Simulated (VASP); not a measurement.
A run of VASP 6.6.1 is set up as follows.

Contents of INCAR:

```
SYSTEM = B8N7
PREC     = Accurate       ! precision mode
ENCUT    = 520            ! plane-wave cutoff, eV
EDIFF    = 1E-6           ! SCF threshold, eV
ISMEAR   = 0              ! smearing method
SIGMA    = 0.05           ! smearing width, eV
LREAL    = Auto         
LASPH    = .True.         ! aspherical terms in the spheres
NELM     = 80             ! most SCF steps
ALGO     = Normal         ! electronic algorithm
ISIF     = 2              ! what is computed and relaxed
LWAVE    = .False.        ! write WAVECAR
LCHARG   = .False.        ! write CHGCAR
GGA      = CA             ! functional
NBANDS   = 42             ! bands
NELECT   = 56.0
```

KPOINTS

```
Automatic mesh
0
Gamma
  6 6 6
  0 0 0
```

File POSCAR:

```
B8N7
1.0
   -1.2613598139     -2.1847392842      4.1742962428
   -1.2613598139     -2.1847392842     -4.1742962428
    5.0454392554      0.0000000000      0.0000000000
B N
8 7
Direct
    0.8331929424      0.8334737243      0.1666666667
    0.8331929424      0.8334737243      0.6666666667
    0.3331929424      0.3334737243      0.1666666667
    0.3331929424      0.3334737243      0.6666666667
    0.4165262757      0.9168070576      0.8333333333
    0.4165262757      0.9168070576      0.3333333333
    0.9165262757      0.4168070576      0.8333333333
    0.9165262757      0.4168070576      0.3333333333
    0.6459737243      0.0206929424      0.6666666667
    0.2709737243      0.6456929424      0.1666666667
    0.1459737243      0.5206929424      0.6666666667
    0.2293070576      0.1040262757      0.8333333333
    0.2293070576      0.1040262757      0.3333333333
    0.7293070576      0.6040262757      0.8333333333
    0.7293070576      0.6040262757      0.3333333333
```

Potentials or basis: VASP PAW LDA potentials, release 64 (B, N).

Launch:

```bash
$ cat potpaw_LDA.64/B/POTCAR potpaw_LDA.64/N/POTCAR > POTCAR
$ mpirun -np 1 vasp_std > vasp.out
```

What does it give for the largest force?

32.108 eV/Å.

Forces in eV/Å, atoms in the order of the input:
```
B    -0.555   0.214   4.444
B     0.377   0.033   0.407
B    -1.345  -1.436   0.306
B     0.068  -0.252   0.179
B    -3.597   1.668  -2.069
B     9.760 -21.452 -14.645
B    -0.987  -1.432  -0.891
B     2.173  -2.853  -2.503
N     2.137  -1.944   0.805
N    -6.729  27.998  14.204
N    -2.105   0.966   0.918
N     1.174  -0.476   0.918
N    -0.396  -0.342  -2.951
N     1.079  -0.444  -1.158
N    -1.055  -0.248   2.036
```

Caveat: the cell carries a net charge on a neutralising background, which shifts energy and pressure; the cell differs from its parent crystal (atoms taken out, atom 10 moved 0.250 of the way to it and +0.000 Å across, host rigid).

Run time: the LDA single point behind this (15 atoms in its input) took 13 min (wall time) on one MPI rank of Intel Xeon Platinum 8259CL (Skylake/Cascade Lake). The machine was shared, so the time is rough.
